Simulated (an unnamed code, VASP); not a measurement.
Cu in VASP and in the unnamed code

File INCAR:

```
SYSTEM = Cu
PREC     = Accurate       ! precision mode
ENCUT    = 520            ! plane-wave cutoff, eV
EDIFF    = 1E-7           ! SCF threshold, eV
ISMEAR   = 0              ! smearing method
SIGMA    = 0.15           ! smearing width, eV
LREAL    = .FALSE.        ! projectors in reciprocal space
LASPH    = .TRUE.         ! aspherical terms in the spheres
NELM     = 80             ! most SCF steps
ALGO     = Fast           ! electronic algorithm
ISIF     = 2              ! what is computed and relaxed
LWAVE    = .FALSE.        ! write WAVECAR
LCHARG   = .FALSE.        ! write CHGCAR
GGA      = PS             ! functional
NBANDS   = 54             ! bands
```

The input KPOINTS:

```
Automatic mesh
0
G
  12 12 12
  0 0 0
```

The input POSCAR:

```
Cu
1.0
   -2.8855866400     -2.8855866400      2.7521629000
    2.8855866400      2.8855866400      2.7521629000
   -2.8855866400      2.8855866400     -2.7521629000
Cu
8
Direct
    0.4939502128     -0.0060497872      0.5000000000
    0.0000000000      0.0000000000      0.5000000000
    0.5000000000      0.0000000000      0.0000000000
    0.0000000000      0.0000000000      0.0000000000
    0.5000000000      0.5000000000      0.5000000000
    0.0000000000      0.5000000000      0.5000000000
    0.5000000000      0.5000000000      0.0000000000
    0.0000000000      0.5000000000      0.0000000000
```

Input for the unnamed code:

```yaml
crystal:
  lattice:
    - [-2.88558664, -2.88558664, 2.7521629]
    - [2.88558664, 2.88558664, 2.7521629]
    - [-2.88558664, 2.88558664, -2.7521629]
  atoms:
    - { symbol: Cu, position: [0.4939502128, -0.0060497872, 0.5] }
    - { symbol: Cu, position: [0.0, 0.0, 0.5] }
    - { symbol: Cu, position: [0.5, 0.0, 0.0] }
    - { symbol: Cu, position: [0.0, 0.0, 0.0] }
    - { symbol: Cu, position: [0.5, 0.5, 0.5] }
    - { symbol: Cu, position: [0.0, 0.5, 0.5] }
    - { symbol: Cu, position: [0.5, 0.5, 0.0] }
    - { symbol: Cu, position: [0.0, 0.5, 0.0] }
basis:
  ecutwfc: 420
kpoints:
  mp_grid: { grid: [12, 12, 12] }
hamiltonian:
  xc: pbesol
scf:
  occupations: { method: gaussian, width: 0.15 }
output:
  forces: true
  stress: true
  eigenvalues: true
```

Alike in both runs: task single point; functional PBEsol; k mesh 12 × 12 × 12; occupations gaussian, width 0.15 eV; no spin polarisation.

|  | VASP | unnamed code |
| --- | --- | --- |
| version | VASP 6.6.1 | unnamed code |
| potentials or method | VASP PAW PBE potentials, release 64 (Cu) | scalar-relativistic, plane waves, PAW |
| plane-wave cutoff (eV) | 520 | 420 |
| valence electrons in the cell | 88 | 152 |

VASP gave:

* gap on the k mesh at the Fermi level (eV): none
* pressure (GPa): -0.6
* traceless stress, the component that is largest in VASP (GPa): -0.09
* rms of the force components (eV/Å): 0.067

Question: What did the unnamed code give for the same quantities?

Answer: gap on the k mesh at the Fermi level (eV): none; pressure (GPa): -1.4; traceless stress, the component that is largest in VASP (GPa): -0.09; rms of the force components (eV/Å): 0.067.

VASP's potentials were made for PBE, not for PBEsol. Atom by atom the forces differ by 0.000 eV/Å (rms over components). A gap of «none» marks a metal or a gap that the smearing closes. VASP's potentials hold 88 valence electrons a cell and the unnamed code's 152, so a difference there can come from the potentials and not from the codes.

Time and hardware:

|  | VASP | unnamed code |
| --- | --- | --- |
| wall time | not given | 27 s |
| run on | 1 core | 2 threads |
| processor | Intel Xeon 6975P-C (Granite Rapids) | Intel Xeon 6975P-C (Granite Rapids) |
| launch command | `mpirun -np 1 vasp_std > vasp.out` | `dft run input.yaml --threads 2 --pin off --max-ram 5120MiB --backend cpu --events-out ev --progress --plain --runs-dir out` |

Each time is that of a single run on a shared host, so it is rough. A run may also have computed things that aren't shown. The unnamed code was a development build.
